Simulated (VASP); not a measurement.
# Mn (P6_3/mmc) in VASP: further runs

Runs on Mn. Level: PBEsol. Tasks: single point, relaxation of cell and atoms.

Program: VASP 6.6.1. These are calculated values, not measurements. Logs are shortened: lines on timing, memory, paths and dates and some standing lists are left out, and cuts for length are marked.

## Step 1: The cell of the first run

Symmetry: P6_3/mmc, No. 194, hexagonal system. Conventional cell: a = 3.667 Å, b = 3.667 Å, c = 4.251 Å, α = 90.00°, β = 90.00°, γ = 120.00°. Mn (site symmetry -6m2) has 5 Mn at 2.12 to 2.13 Å within 2.8 Å. Mn (site symmetry -6m2) has 3 Mn at 2.12 Å within 2.8 Å.

## Step 2: Single point, PBEsol

Input file INCAR:

```
SYSTEM = Mn
PREC = Accurate ; ENCUT = 520
EDIFF = 1E-6 ; ISMEAR = 0
SIGMA = 0.1 ; LREAL = .FALSE.
LASPH = .TRUE. ; NELM = 100
ALGO = Normal ; ISIF = 2
LWAVE = .FALSE. ; LCHARG = .FALSE.
GGA = PS ; NBANDS = 34
```

Input file KPOINTS:

```
regular mesh
0
G
  6 6 4
  0 0 0
```

Input file POSCAR:

```
Mn
1.0
    3.6671381817      0.0000000000      0.0000000000
   -1.8335690909      3.1758348246      0.0000000000
    0.0000000000      0.0000000000      4.2512084063
Mn
4
Direct
    0.0000000000      0.0000000000      0.2500000000
    0.0000000000      0.0000000000      0.7500000000
    0.3333333333      0.6666666667      0.7500000000
    0.6666666667      0.3333333333      0.2500000000
```

Potentials or basis: VASP PAW PBE potentials, release 64 (Mn_pv).

Command:

```
cat potpaw_PBE.64/Mn_pv/POTCAR > POTCAR
mpirun -np 1 vasp_std > vasp.out
```

OUTCAR:

```text
SYSTEM = Mn
   PREC = Accurate
   ENCUT = 520
   EDIFF = 1E-6
   ISMEAR = 0
   LREAL = .FALSE.
   LASPH = .TRUE.
   NELM = 100
   ISIF = 2
   GGA = PS

 ion  position               nearest neighbor table
   1  0.000  0.000  0.250-   4 2.12   4 2.12   4 2.12   2 2.13   2 2.13   3 3.00   3 3.00   3 3.00
                             3 3.00   3 3.00   3 3.00
   2  0.000  0.000  0.750-   3 2.12   3 2.12   3 2.12   1 2.13   1 2.13   4 3.00   4 3.00   4 3.00
                             4 3.00   4 3.00   4 3.00
   3  0.333  0.667  0.750-   2 2.12   2 2.12   2 2.12   4 3.00   4 3.00   1 3.00   1 3.00   4 3.00
                             4 3.00   1 3.00   1 3.00   1 3.00   1 3.00   4 3.00   4 3.00
   4  0.667  0.333  0.250-   1 2.12   1 2.12   1 2.12   3 3.00   3 3.00   2 3.00   2 3.00   3 3.00
                             3 3.00   2 3.00   2 3.00   2 3.00   2 3.00   3 3.00   3 3.00

  LATTYP: Found a hexagonal cell.
 ALAT       =     3.6671381817
 C/A-ratio  =     1.1592713979

  Lattice vectors:

 A1 = (   3.6671381817,   0.0000000000,   0.0000000000)
 A2 = (  -1.8335690909,   3.1758348246,   0.0000000000)
 A3 = (   0.0000000000,   0.0000000000,   4.2512084063)

Analysis of symmetry for initial positions (statically):
=====================================================================
 Subroutine PRICEL returns:
 Original cell was already a primitive cell.

 Routine SETGRP: Setting up the symmetry group for a
 hexagonal supercell.

 Subroutine GETGRP returns: Found 24 space group operations
 (whereof 12 operations were pure point group operations)
 out of a pool of 24 trial point group operations.

The static configuration has the point symmetry D_3d.
 The point group associated with its full space group is D_6h.

Analysis of symmetry for dynamics (positions and initial velocities):
=====================================================================
 Subroutine PRICEL returns:
 Original cell was already a primitive cell.

 Routine SETGRP: Setting up the symmetry group for a
 hexagonal supercell.

 Subroutine GETGRP returns: Found 24 space group operations
 (whereof 12 operations were pure point group operations)
 out of a pool of 24 trial point group operations.

The dynamic configuration has the point symmetry D_3d.
 The point group associated with its full space group is D_6h.

 Subroutine INISYM returns: Found 24 space group operations
 (whereof 12 operations are pure point group operations),
 and found     1 'primitive' translations

----------------------------------------------------------------------------------------

[... 95 lines left out ...]
   NSW    =      0    number of steps for IOM
   IBRION =     -1    ionic relax: 0-MD 1-quasi-New 2-CG
   NFREE  =      0    steps in history (QN), initial steepest desc. (CG)
   ISIF   =      2    stress and relaxation
   ISYM   =      2    0-nonsym 1-usesym 2-fastsym
   POTIM  = 0.5000    time-step for ionic-motion
   TEBEG  =    0.0;   TEEND  =   0.0 temperature during run
   PSTRESS=    0.0 pullay stress
   NELECT =      52.0000    total number of electrons
   NUPDOWN=      -1.0000    fix difference up-down
   EMIN   =  10.00;   EMAX   =-10.00  energy-range for DOS
   EFERMI =   0.00;   METHOD = LEGACY
   ISMEAR =     0;   SIGMA  =   0.10  broadening in eV -4-tet -1-fermi 0-gaus
   EFERMI_NEDOS =   21; number of points for ismear=-14 and -15
   IALGO  =     38    algorithm
   IMIX   =      4    mixing-type and parameters
     AMIX     =   0.40;   BMIX     =  1.00
     AMIX_MAG =   1.60;   BMIX_MAG =  1.00
  volume/ion in A,a.u.               =      12.38        83.53
  Fermi-wavevector in a.u.,A,eV,Ry     =   1.664090  3.144674 37.677182  2.769195
  Thomas-Fermi vector in A             =   2.750694
   LORBIT       =      0    0 simple, 1 ext, 2 COOP (PROOUT), +10 PAW based schemes
   GGA     = PS    functional components
   LHFCALC =     F    Hartree Fock is set to
   AEXX    =    0.0000 exact exchange contribution
   IVDW    =     0    specifies the selected vdW correction
   LEPSILON=     F    determine dielectric tensor
   LRPA    =     F    only Hartree local field effects (RPA)
 non-spin polarized calculation
 Gauss-broadening in eV      SIGMA  =   0.10
  energy-cutoff  :      520.00
  volume of cell :       49.51
 maximum number of plane-waves:      1350
 NGX is ok and might be reduce to    28
   NGX = 13   NGY = 13   NGZ = 15

 number of electron      52.0000019 magnetization

 Free energy of the ion-electron system (eV)
  ---------------------------------------------------
  ext. energy  EPLUGINS =         0.00000000
  ---------------------------------------------------
  free energy    TOTEN  =       -35.29864248 eV

  energy without entropy =      -35.26967124  energy(sigma->0) =      -35.28415686

 E-fermi :   8.8159     XC(G=0): -13.1263

 val. band max:        8.8086815005   @ k =   0.1667   0.1667   0.5000
 cond. band min:       8.8616276449   @ k =   0.0000   0.0000   0.0000
 fundamental gap:      0.0529461444
 Fermi energy:         8.8159481345

 k-point     1 :       0.0000    0.0000    0.0000
  band No.  band energies     occupation
      1     -40.2852      2.00000
      2     -39.8280      2.00000
      3     -39.8280      2.00000
      4     -39.7029      2.00000
      5     -39.7029      2.00000
      6     -39.1387      2.00000
[... 766 lines left out ...]
     33      11.3600      0.00000
     34      11.3600      0.00000

------------------------ aborting loop because EDIFF is reached ----------------------------------------

  FORCE on cell =-STRESS in cart. coord.  units (eV):
  Direction    XX          YY          ZZ          XY          YZ          ZX
  --------------------------------------------------------------------------------------
  -------------------------------------------------------------------------------------
  Total        0.3820853      0.3820853      0.2604347     -0.0000000     -0.0000000      0.0000000
  in kB       12.3644085     12.3644085      8.4277528     -0.0000000     -0.0000000      0.0000000
  external PRESSURE =      11.0521899 kB  Pullay stress =       0.0000000 kB

 VOLUME and BASIS-vectors are now :
 -----------------------------------------------------------------------------
  energy-cutoff  :      520.00
  volume of cell :       49.51
      direct lattice vectors                 reciprocal lattice vectors
     3.667138182  0.000000000  0.000000000     0.272692206  0.157438918  0.000000000
    -1.833569091  3.175834825  0.000000000     0.000000000  0.314877837  0.000000000
     0.000000000  0.000000000  4.251208406     0.000000000  0.000000000  0.235227235

 POSITION                                       TOTAL-FORCE (eV/Angst)
 -----------------------------------------------------------------------------------
      0.00000      0.00000      1.06280        -0.000000     -0.000000     -0.000000
      0.00000      0.00000      3.18841         0.000000     -0.000000      0.000000
     -0.00000      2.11722      3.18841         0.000000     -0.000000     -0.000000
      1.83357      1.05861      1.06280        -0.000000      0.000000      0.000000
 -----------------------------------------------------------------------------------
    total drift:                                0.000000     -0.000000      0.000000

  FREE ENERGIE OF THE ION-ELECTRON SYSTEM (eV)
  ---------------------------------------------------
  free  energy   TOTEN  =       -35.2986424813 eV

  energy  without entropy=      -35.2696712394  energy(sigma->0) =      -35.28415686
```

OSZICAR:

```text
N       E                     dE             d eps       ncg     rms          rms(c)
DAV:   1     0.644213224014E+03    0.64421E+03   -0.30240E+04  1428   0.212E+03
DAV:   2     0.253946496306E+01   -0.64167E+03   -0.62163E+03  1428   0.593E+02
DAV:   3    -0.388516422913E+02   -0.41391E+02   -0.39505E+02  1540   0.167E+02
DAV:   4    -0.401436171345E+02   -0.12920E+01   -0.12801E+01  1622   0.289E+01
DAV:   5    -0.401654406022E+02   -0.21823E-01   -0.21814E-01  1544   0.417E+00    0.248E+01
DAV:   6    -0.454521042334E+02   -0.52867E+01   -0.65719E+01  1664   0.886E+01    0.432E+01
DAV:   7    -0.381702096541E+02    0.72819E+01   -0.48103E+01  1794   0.754E+01    0.261E+01
DAV:   8    -0.354391669273E+02    0.27310E+01   -0.20535E+01  1724   0.343E+01    0.523E+00
DAV:   9    -0.353451467014E+02    0.94020E-01   -0.74433E-01  1464   0.913E+00    0.273E+00
DAV:  10    -0.353042345514E+02    0.40912E-01   -0.15121E-01  1582   0.310E+00    0.148E+00
DAV:  11    -0.352997648267E+02    0.44697E-02   -0.25595E-02  1744   0.202E+00    0.473E-01
DAV:  12    -0.352987362032E+02    0.10286E-02   -0.54707E-03  1630   0.111E+00    0.171E-01
DAV:  13    -0.352986781967E+02    0.58007E-04   -0.36977E-04  1496   0.215E-01    0.942E-02
DAV:  14    -0.352986481607E+02    0.30036E-04   -0.88468E-05  1564   0.826E-02    0.395E-02
DAV:  15    -0.352986435632E+02    0.45975E-05   -0.90958E-06  1512   0.251E-02    0.111E-02
DAV:  16    -0.352986425539E+02    0.10093E-05   -0.28894E-06  1238   0.159E-02    0.176E-03
DAV:  17    -0.352986424813E+02    0.72641E-07   -0.17713E-07   722   0.486E-03
   1 F= -.35298642E+02 E0= -.35284157E+02  d E =-.289712E-01
```

Wall time 40 s (1 thread of Intel Xeon Platinum 8375C at 2.90GHz (Ice Lake), shared host); peak memory 0.17 GiB.

What came out:

```
Free energy            : -35.2986 eV
Pressure               : 1.1 GPa
Band gap on the k mesh : zero (band 26 reaches 9.16 eV, above the bottom of band 27 at 8.13 eV)
```

Stress tensor (GPa, compression positive):
```
1.24 0.00 0.00
0.00 1.24 0.00
0.00 0.00 0.84
```

Levels at points of the mesh, in eV from the Fermi level:
```csv
k point,band 23,band 24,band 25,band 26,band 27,band 28,band 29,band 30
"(0.00, 0.00, 0.00)",-1.52,-0.96,-0.96,-0.69,-0.69,-0.15,0.05,0.82
"(0.50, 0.00, 0.00)",-1.51,-1.44,-0.38,0.19,0.32,1.05,1.31,1.34
"(0.00, 0.00, 0.50)",-1.53,-1.53,-0.58,-0.58,-0.58,-0.58,0.35,0.35
"(0.50, 0.00, 0.50)",-1.88,-1.88,-0.58,-0.58,0.84,0.84,0.95,0.95
```

Caveat: the k points lie up to 0.37 Å⁻¹ apart; the PAW data sets were made with another functional, which shifts forces and pressure a little; the run has no spin polarisation. Spin polarisation is off, so any magnetic state and its effect on volume and gap are missing.

## Step 3: Relaxation of cell and atoms, PBEsol

This run uses another cell than the first one, of 12.47 Å³/atom, 1.008 times its volume.

Input file INCAR:

```
SYSTEM = Mn
  PREC = Accurate
  ENCUT = 600
  EDIFF = 1E-7
  ISMEAR = 0
  SIGMA = 0.1
  LREAL = .False.
  LASPH = .True.
  NELM = 100
  ALGO = Normal
  ISIF = 3
  LWAVE = .False.
  LCHARG = .False.
  GGA = PS
  IBRION = 2
  NSW = 90
  EDIFFG = -0.04
```

Input file KPOINTS:

```
Automatic mesh
0
Gamma
  6 6 4
  0 0 0
```

Input file POSCAR:

```
Mn
1.0
    3.6420357920      0.0000000000      0.0000000000
   -1.8210178960      3.1540955174      0.0000000000
    0.0000000000      0.0000000000      4.3424300873
Mn
4
Direct
    0.0000000000      0.0000000000      0.2500000000
    0.0000000000      0.0000000000      0.7500000000
    0.3333333333      0.6666666667      0.7500000000
    0.6666666667      0.3333333333      0.2500000000
```

Potentials or basis: VASP PAW PBE potentials, release 64 (Mn_pv).

Command:

```
cat potpaw_PBE.64/Mn_pv/POTCAR > POTCAR
mpirun -np 1 vasp_std > vasp.out
```

It took 1.8 min on 1 thread of Intel Xeon Platinum 8375C at 2.90GHz (Ice Lake), shared host; peak memory 0.19 GiB.

The run converged. Its results:

- Free energy: -35.2999 eV
- Relaxed volume: 12.46 Å³/atom
- Relaxed cell: a = 3.677 Å, b = 3.677 Å, c = 4.258 Å, α = 90.00°, β = 90.00°, γ = 120.00°
- Space group after relaxing (to 0.05 Å): P6_3/mmc (No. 194)
- Energy gained by relaxing: 5.8 meV/atom
- Ionic steps: 3
- Pressure after relaxing: -0.5 GPa
- Band gap on the k mesh: zero (band 26 reaches 9.06 eV, above the bottom of band 27 at 8.05 eV)

Step by step:
```csv
step,energy change (eV),largest force (eV/Å),pressure (GPa),volume (Å³)
1,0.0000,0.0000,-0.04,49.88
2,-0.0232,0.0000,-0.50,49.85
3,-0.0232,0.0000,-0.49,49.85
```

Final structure:
```xyz
4
Lattice="3.6767 0.0000 0.0000 -1.8383 3.1841 0.0000 0.0000 0.0000 4.2579" Properties=species:S:1:pos:R:3 pbc="T T T"
Mn    0.0000    0.0000    1.0645
Mn    0.0000    0.0000    3.1934
Mn    0.0000    2.1227    3.1934
Mn    1.8383    1.0614    1.0645
```

Levels at points of the mesh, in eV from the Fermi level:
| k point | band 22 | band 23 | band 24 | band 25 | band 26 | band 27 | band 28 | band 29 | band 30 | band 31 |
| --- | --- | --- | --- | --- | --- | --- | --- | --- | --- | --- |
| (0.00, 0.00, 0.00) | -1.50 | -1.50 | -0.95 | -0.95 | -0.68 | -0.68 | -0.15 | 0.06 | 0.81 | 0.81 |
| (0.50, 0.00, 0.00) | -2.22 | -1.50 | -1.43 | -0.37 | 0.19 | 0.32 | 1.04 | 1.29 | 1.33 | 1.48 |
| (0.00, 0.00, 0.50) | -1.52 | -1.52 | -1.52 | -0.58 | -0.58 | -0.58 | -0.58 | 0.34 | 0.34 | 0.50 |
| (0.50, 0.00, 0.50) | -2.35 | -1.87 | -1.87 | -0.58 | -0.58 | 0.83 | 0.83 | 0.94 | 0.94 | 1.40 |

Caveat: the k points lie up to 0.37 Å⁻¹ apart in the final cell; the PAW data sets were made with another functional, which shifts forces and pressure a little; the run has no spin polarisation. Spin polarisation is off, so any magnetic state and its effect on volume and gap are missing.

[end of part 1 of 3]
